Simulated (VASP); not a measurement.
# PtS2 in VASP: single point with PBE+D3(BJ)

Aim: the single point of PtS2 with PBE+D3(BJ).

Everything below comes from runs of VASP 6.6.1. Logs are shortened: lines on timing, memory, paths and dates and some standing lists are left out, and cuts for length are marked.

### 1 The cell of the first run

The cell holds a sheet with vacuum, 3 atoms: a = 3.541 Å, b = 3.541 Å, c = 28.720 Å, α = 90.00°, β = 90.00°, γ = 120.00°.

### 2 Single point, PBE+D3(BJ)

INCAR reads:

```
PREC = Accurate ; ENCUT = 400
EDIFF = 1E-6 ; ISMEAR = 0
SIGMA = 0.03 ; LREAL = False
LASPH = True ; NELM = 120
ALGO = Normal ; ISIF = 2
LWAVE = False ; LCHARG = False
LDIPOL = True ; IDIPOL = 3
DIPOL = 0.5 0.5 0.287 ; GGA = PE
IVDW = 12 ; NBANDS = 18
GGA_COMPAT = False ; NELMDL = -8
```

KPOINTS reads:

```
regular mesh
0
Gamma
  12 12 1
```

POSCAR reads:

```
PtS2
1.0
    3.5414555497      0.0000000000      0.0000000000
   -1.7707277749      3.0669904724      0.0000000000
    0.0000000000      0.0000000000     28.7200000024
S Pt
2 1
Direct
    0.3333333333      0.6666666667      0.2433204534
    0.6666666667      0.3333333333      0.3297993237
    0.0000000000      0.0000000000      0.2865598886
```

Potentials or basis: VASP PAW PBE potentials, release 64 (S, Pt).

On the command line:

```console
> cat potpaw_PBE.64/S/POTCAR potpaw_PBE.64/Pt/POTCAR > POTCAR
> mpirun -np 1 vasp_std > vasp.out
```

OUTCAR:

```text
PREC = Accurate
   ENCUT = 400
   EDIFF = 1E-6
   ISMEAR = 0
   LREAL = False
   LASPH = True
   NELM = 120
   ISIF = 2
   GGA = PE
   IVDW = 12
   NELMDL = -8
 IVDW          = 12

 ion  position               nearest neighbor table
   1  0.333  0.667  0.243-   3 2.39   3 2.39   3 2.39
   2  0.667  0.333  0.330-   3 2.39   3 2.39   3 2.39
   3  0.000  0.000  0.287-   2 2.39   2 2.39   2 2.39   1 2.39   1 2.39   1 2.39

  LATTYP: Found a hexagonal cell.
 ALAT       =     3.5414555497
 C/A-ratio  =     8.1096598840

  Lattice vectors:

 A1 = (   3.5414555497,   0.0000000000,   0.0000000000)
 A2 = (  -1.7707277749,   3.0669904724,   0.0000000000)
 A3 = (   0.0000000000,   0.0000000000,  28.7200000024)

Analysis of symmetry for initial positions (statically):
=====================================================================
 Subroutine PRICEL returns:
 Original cell was already a primitive cell.

 Routine SETGRP: Setting up the symmetry group for a
 hexagonal supercell.

 Subroutine GETGRP returns: Found 12 space group operations
 (whereof  6 operations were pure point group operations)
 out of a pool of 24 trial point group operations.

The static configuration has the point symmetry C_3v.
 The point group associated with its full space group is D_3d.

Analysis of symmetry for dynamics (positions and initial velocities):
=====================================================================
 Subroutine PRICEL returns:
 Original cell was already a primitive cell.

 Routine SETGRP: Setting up the symmetry group for a
 hexagonal supercell.

 Subroutine GETGRP returns: Found 12 space group operations
 (whereof  6 operations were pure point group operations)
 out of a pool of 24 trial point group operations.

The dynamic configuration has the point symmetry C_3v.
 The point group associated with its full space group is D_3d.

 Subroutine INISYM returns: Found 12 space group operations
 (whereof  6 operations are pure point group operations),
 and found     1 'primitive' translations

----------------------------------------------------------------------------------------

                                     Primitive cell

  volume of cell :     311.9455

  direct lattice vectors                    reciprocal lattice vectors
     3.541455550  0.000000000  0.000000000     0.282369773  0.163026265  0.000000000
    -1.770727775  3.066990472  0.000000000     0.000000000  0.326052529  0.000000000
     0.000000000  0.000000000 28.720000002     0.000000000  0.000000000  0.034818942

  length of vectors
     3.541455550  3.541455550 28.720000002     0.326052529  0.326052529  0.034818942

  position of ions in fractional coordinates (direct lattice)
     0.333333333  0.666666667  0.243320453
     0.666666667  0.333333333  0.329799324
     0.000000000  0.000000000  0.286559889

  ion indices of the primitive-cell ions
   primitive index   ion index
                 1           1
                 2           2
                 3           3

----------------------------------------------------------------------------------------

 KPOINTS: regular mesh

Automatic generation of k-mesh.
 Grid dimensions read from file:
 generate k-points for:   12   12    1

 Generating k-lattice:

  Cartesian coordinates                     Fractional coordinates (reciprocal lattice)
     0.023530814  0.013585522  0.000000000     0.083333333  0.000000000  0.000000000
     0.000000000  0.027171044  0.000000000     0.000000000  0.083333333  0.000000000
     0.000000000  0.000000000  0.034818942     0.000000000  0.000000000  1.000000000

  Length of vectors
     0.027171044  0.027171044  0.034818942

  Shift w.r.t. Gamma in fractional coordinates (k-lattice)
     0.000000000  0.000000000  0.000000000

 Subroutine IBZKPT returns following result:
 ===========================================

 Found     19 irreducible k-points:

 Following reciprocal coordinates:
            Coordinates               Weight
  0.000000  0.000000  0.000000      1.000000
  0.083333  0.000000  0.000000      6.000000
  0.166667 -0.000000  0.000000      6.000000
  0.250000  0.000000  0.000000      6.000000
  0.333333 -0.000000  0.000000      6.000000
  0.416667  0.000000  0.000000      6.000000
[... 11 lines left out ...]
  0.333333  0.250000  0.000000     12.000000
  0.333333  0.333333  0.000000      2.000000
   k-points           NKPTS =     19   k-points in BZ     NKDIM =     19   number of bands    NBANDS=     18
   number of dos      NEDOS =    301   number of ions     NIONS =      3
   total plane-waves  NPLWV = 110592
   dimension x,y,z NGX =    24 NGY =   24 NGZ =  192
   dimension x,y,z NGXF=    48 NGYF=   48 NGZF=  384
   ions per type =               2   1
   NGX,Y,Z   is equivalent  to a cutoff of  11.27, 11.27, 11.11 a.u.
   NGXF,Y,Z  is equivalent  to a cutoff of  22.53, 22.53, 22.23 a.u.
 SYSTEM =  unknown system
   PREC   = accura    normal or accurate (medium, high low for compatibility)
   ISTART =      0    job   : 0-new  1-cont  2-samecut
   ICHARG =      2    charge: 1-file 2-atom 10-const
   ISPIN  =      1    spin polarized calculation?
   LNONCOLLINEAR =      F non collinear calculations
   LSORBIT =      F    spin-orbit coupling
   LASPH  =      T    aspherical Exc in radial PAW
   ENCUT  =  400.0 eV  29.40 Ry    5.42 a.u.   5.78  5.78 46.84*2*pi/ulx,y,z
   NELM   =    120;   NELMIN=  2; NELMDL= -8     # of ELM steps
   EDIFF  = 0.1E-05   stopping-criterion for ELM
   LREAL  =      F    real-space projection
   EDIFFG = 0.1E-04   stopping-criterion for IOM
   NSW    =      0    number of steps for IOM
   IBRION =     -1    ionic relax: 0-MD 1-quasi-New 2-CG
   NFREE  =      0    steps in history (QN), initial steepest desc. (CG)
   ISIF   =      2    stress and relaxation
   ISYM   =      2    0-nonsym 1-usesym 2-fastsym
   POTIM  = 0.5000    time-step for ionic-motion
   TEBEG  =    0.0;   TEEND  =   0.0 temperature during run
   PSTRESS=    0.0 pullay stress
   NELECT =      22.0000    total number of electrons
   NUPDOWN=      -1.0000    fix difference up-down
   EMIN   =  10.00;   EMAX   =-10.00  energy-range for DOS
   EFERMI =   0.00;   METHOD = LEGACY
   ISMEAR =     0;   SIGMA  =   0.03  broadening in eV -4-tet -1-fermi 0-gaus
   EFERMI_NEDOS =   21; number of points for ismear=-14 and -15
   IALGO  =     38    algorithm
   IMIX   =      4    mixing-type and parameters
     AMIX     =   0.40;   BMIX     =  1.00
     AMIX_MAG =   1.60;   BMIX_MAG =  1.00
  volume/ion in A,a.u.               =     103.98       701.70
  Fermi-wavevector in a.u.,A,eV,Ry     =   0.676378  1.278169  6.224492  0.457487
  Thomas-Fermi vector in A             =   1.753673
   LORBIT       =      0    0 simple, 1 ext, 2 COOP (PROOUT), +10 PAW based schemes
   GGA     = PE    functional components
   LHFCALC =     F    Hartree Fock is set to
   AEXX    =    0.0000 exact exchange contribution
   IVDW    =    12    specifies the selected vdW correction
   LEPSILON=     F    determine dielectric tensor
   LRPA    =     F    only Hartree local field effects (RPA)
 non-spin polarized calculation
 Gauss-broadening in eV      SIGMA  =   0.03
  energy-cutoff  :      400.00
  volume of cell :      311.95
 maximum number of plane-waves:      5708
 NGX is ok and might be reduce to    24

 dipolmoment           0.000000      0.000000     -0.000000 electrons x Angstroem

 number of electron      21.9999994 magnetization

 dipolmoment           0.000000      0.000000      0.000001 electrons x Angstroem

 Free energy of the ion-electron system (eV)
  ---------------------------------------------------
  ext. energy  EPLUGINS =         0.00000000
  ---------------------------------------------------
  free energy    TOTEN  =       -15.45241160 eV

  energy without entropy =      -15.45241160  energy(sigma->0) =      -15.45241160

 E-fermi :  -3.9948     XC(G=0):  -2.3405

 val. band max:       -4.2003141603   @ k =   0.1667   0.1667   0.0000
 cond. band min:      -2.3744250359   @ k =   0.2500   0.0000   0.0000
 fundamental gap:      1.8258891244
 Fermi energy:        -3.9947591847

 k-point     1 :       0.0000    0.0000    0.0000
  band No.  band energies     occupation
      1     -18.2230      2.00000
      2     -16.0223      2.00000
      3      -9.7256      2.00000
      4      -9.7256      2.00000
      5      -9.4546      2.00000
      6      -7.0634      2.00000
[... 10 lines left out ...]
     17       2.1158      0.00000
     18       2.5148      0.00000

 k-point     2 :       0.0833    0.0000    0.0000
  band No.  band energies     occupation
      1     -18.1355      2.00000
      2     -16.0406      2.00000
      3      -9.7208      2.00000
      4      -9.6712      2.00000
      5      -9.3736      2.00000
      6      -7.1971      2.00000
[... 10 lines left out ...]
     17       2.3786      0.00000
     18       2.6608      0.00000

 k-point     3 :       0.1667   -0.0000    0.0000
  band No.  band energies     occupation
      1     -17.8838      2.00000
      2     -16.0911      2.00000
      3      -9.6873      2.00000
      4      -9.5265      2.00000
      5      -9.1431      2.00000
      6      -7.6406      2.00000
[... 10 lines left out ...]
     17       2.8149      0.00000
     18       2.8918      0.00000

 k-point     4 :       0.2500    0.0000    0.0000
  band No.  band energies     occupation
      1     -17.5040      2.00000
      2     -16.1598      2.00000
      3      -9.6211      2.00000
      4      -9.3500      2.00000
      5      -8.8676      2.00000
      6      -8.2488      2.00000
[... 10 lines left out ...]
     17       3.1529      0.00000
     18       3.4394      0.00000

 k-point     5 :       0.3333   -0.0000    0.0000
  band No.  band energies     occupation
      1     -17.0713      2.00000
      2     -16.2216      2.00000
      3      -9.8099      2.00000
      4      -9.2242      2.00000
      5      -8.8937      2.00000
      6      -8.1713      2.00000
[... 10 lines left out ...]
     17       3.6868      0.00000
     18       3.9547      0.00000

 k-point     6 :       0.4167    0.0000    0.0000
  band No.  band energies     occupation
      1     -16.7241      2.00000
      2     -16.2399      2.00000
      3     -10.3263      2.00000
      4      -9.1785      2.00000
      5      -8.5979      2.00000
      6      -7.9199      2.00000
[... 10 lines left out ...]
     17       4.2672      0.00000
     18       4.9200      0.00000

 k-point     7 :       0.5000    0.0000    0.0000
  band No.  band energies     occupation
      1     -16.6060      2.00000
      2     -16.2200      2.00000
      3     -10.5611      2.00000
      4      -9.1720      2.00000
      5      -8.2616      2.00000
      6      -8.0085      2.00000
[... 10 lines left out ...]
     17       4.9414      0.00000
     18       5.5001      0.00000

 k-point     8 :       0.0833    0.0833    0.0000
  band No.  band energies     occupation
      1     -17.9658      2.00000
      2     -16.0751      2.00000
      3      -9.6963      2.00000
      4      -9.5759      2.00000
      5      -9.2188      2.00000
      6      -7.3853      2.00000
[... 10 lines left out ...]
     17       2.7597      0.00000
     18       3.0712      0.00000
[... 124 lines left out ...]
     17       4.2583      0.00000
     18       4.3763      0.00000

 k-point    15 :       0.3333    0.1667    0.0000
  band No.  band energies     occupation
      1     -16.5769      2.00000
      2     -16.2710      2.00000
      3     -10.0660      2.00000
      4      -9.2965      2.00000
      5      -8.5188      2.00000
      6      -7.8486      2.00000
[... 10 lines left out ...]
     17       4.6990      0.00000
     18       5.2245      0.00000

 k-point    16 :       0.4167    0.1667    0.0000
  band No.  band energies     occupation
      1     -16.4760      2.00000
      2     -16.2492      2.00000
      3     -10.2544      2.00000
      4      -9.2959      2.00000
      5      -8.3600      2.00000
      6      -7.8064      2.00000
[... 10 lines left out ...]
     17       4.9429      0.00000
     18       5.1491      0.00000

 k-point    17 :       0.2500    0.2500    0.0000
  band No.  band energies     occupation
      1     -16.5652      2.00000
      2     -16.2899      2.00000
      3      -9.7960      2.00000
      4      -9.3046      2.00000
      5      -8.7461      2.00000
      6      -7.9467      2.00000
[... 10 lines left out ...]
     17       5.1255      0.00000
     18       5.1830      0.00000

 k-point    18 :       0.3333    0.2500    0.0000
  band No.  band energies     occupation
      1     -16.3777      2.00000
      2     -16.2881      2.00000
      3      -9.8884      2.00000
      4      -9.3371      2.00000
      5      -8.8598      2.00000
      6      -7.7495      2.00000
[... 10 lines left out ...]
     17       5.2233      0.00000
     18       5.6582      0.00000

 k-point    19 :       0.3333    0.3333    0.0000
  band No.  band energies     occupation
      1     -16.2982      2.00000
      2     -16.2982      2.00000
      3      -9.5497      2.00000
      4      -9.3541      2.00000
      5      -9.3541      2.00000
      6      -7.6484      2.00000
[... 10 lines left out ...]
     17       5.2698      0.00000
     18       5.3771      0.00000

------------------------ aborting loop because EDIFF is reached ----------------------------------------

 vacuum level on the upper side and lower side of the slab       (xc-potential included)        -0.008        -0.008

 Edisp (eV)   -0.82767

 E8    (eV) :    -0.3564

  FORCE on cell =-STRESS in cart. coord.  units (eV):
  Direction    XX          YY          ZZ          XY          YZ          ZX
  --------------------------------------------------------------------------------------
  -------------------------------------------------------------------------------------
  Total      -0.17781    -0.17781    -0.12013     0.00000     0.00000     0.00000
  in kB      -0.91323    -0.91323    -0.61699     0.00000     0.00000     0.00000
  external pressure =       -0.81 kB  Pullay stress =        0.00 kB

 VOLUME and BASIS-vectors are now :
 -----------------------------------------------------------------------------
  energy-cutoff  :      400.00
  volume of cell :      311.95
      direct lattice vectors                 reciprocal lattice vectors
     3.541455550  0.000000000  0.000000000     0.282369773  0.163026265  0.000000000
    -1.770727775  3.066990472  0.000000000     0.000000000  0.326052529  0.000000000
     0.000000000  0.000000000 28.720000002     0.000000000  0.000000000  0.034818942

 POSITION                                       TOTAL-FORCE (eV/Angst)
 -----------------------------------------------------------------------------------
     -0.00000      2.04466      6.98816         0.000000      0.000000      0.038921
      1.77073      1.02233      9.47184        -0.000000     -0.000000     -0.038921
      0.00000      0.00000      8.23000        -0.000000      0.000000      0.000000
 -----------------------------------------------------------------------------------
    total drift:                               -0.000000     -0.000000      0.000028

  FREE ENERGIE OF THE ION-ELECTRON SYSTEM (eV)
  ---------------------------------------------------
  free  energy   TOTEN  =       -16.2800826031 eV

  energy  without entropy=      -16.2800826031  energy(sigma->0) =      -16.28008260

 vacuum level on the upper side and lower side of the slab         2.138         2.138
```

It took 99 s on 1 thread of Intel Xeon (Emerald Rapids), shared host; peak memory 0.35 GiB.

What came out:

```
Free energy                : -16.2801 eV
Largest force              : 0.039 eV/Å
Band gap on the k mesh     : 1.83 eV (least direct gap 1.97 eV)
Dispersion energy per atom : -0.276 eV
```

Forces on the atoms (eV/Å):
```
S    0.000  0.000  0.039
S    0.000  0.000 -0.039
Pt   0.000  0.000  0.000
```

Caveat: spin-orbit coupling is left out, which moves the levels of the heavy elements.
